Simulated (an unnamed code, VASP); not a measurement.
# SnBi2O5: VASP beside the unnamed code

```
CELL_PARAMETERS angstrom
-1.84554 1.98799 8.52679
1.84554 -1.98799 8.52679
1.84554 1.98799 -8.52679
ATOMIC_POSITIONS crystal
Sn 0.00000 0.00000 0.00000
Bi 0.67402 0.67402 0.00000
Bi 0.32598 0.32598 0.00000
O 0.11571 0.11571 0.00000
O 0.88429 0.88429 0.00000
O 0.50000 0.00000 0.50000
O 0.75312 0.25312 0.50000
O 0.24688 0.74688 0.50000
```

Change from the starting cell: built by hand: oxygen-deficient Aurivillius n=1, vacancy ordered (Immm, No. 71).

Alike in both runs: functional PBE; k mesh 4 × 4 × 4; occupations gaussian, width 0.15 eV; no spin polarisation.

The unnamed code relaxed the structure, and its values are those at the end. VASP's run is a single point on that final structure, the one shown.

|  | VASP | unnamed code |
| --- | --- | --- |
| version | VASP 6.6.1 | unnamed code |
| potentials or method | VASP PAW PBE potentials, release 64 (Sn_d, Bi_d, O) | scalar-relativistic, plane waves, PAW |
| plane-wave cutoff (eV) | 520 | 420 |
| valence electrons in the cell | 74 | 74 |

|  | VASP | unnamed code | unnamed code less VASP |
| --- | --- | --- | --- |
| gap on the k mesh at the Fermi level (eV) | 0.74 | 0.76 | +0.017 |
| least direct gap on the mesh (eV) | 1.42 | 1.45 | +0.022 |
| pressure (GPa) | 0.2 | 0.0 | -0.22 |
| rms of the force components (eV/Å) | 0.031 | 0.019 | -0.0119 |

With one functional, cell and mesh, what is left measures potentials, basis and numerics.

The k mesh is coarse, so the values compare programs but aren't converged. Neither program's run includes spin-orbit coupling.

How long it took:

- unnamed code: 19 s of wall time on 1 thread of an Intel Xeon 6975P-C (Granite Rapids), started by `dft run input.yaml --threads 1 --pin off --max-ram 2560MiB --backend cpu --events-out ev --progress --plain --runs-dir out`.

Each time is that of a single run on a shared host, so it is rough. The unnamed code's time covers its whole relaxation, of 5 steps. The unnamed code was a development build. These times show the scale of the cost.
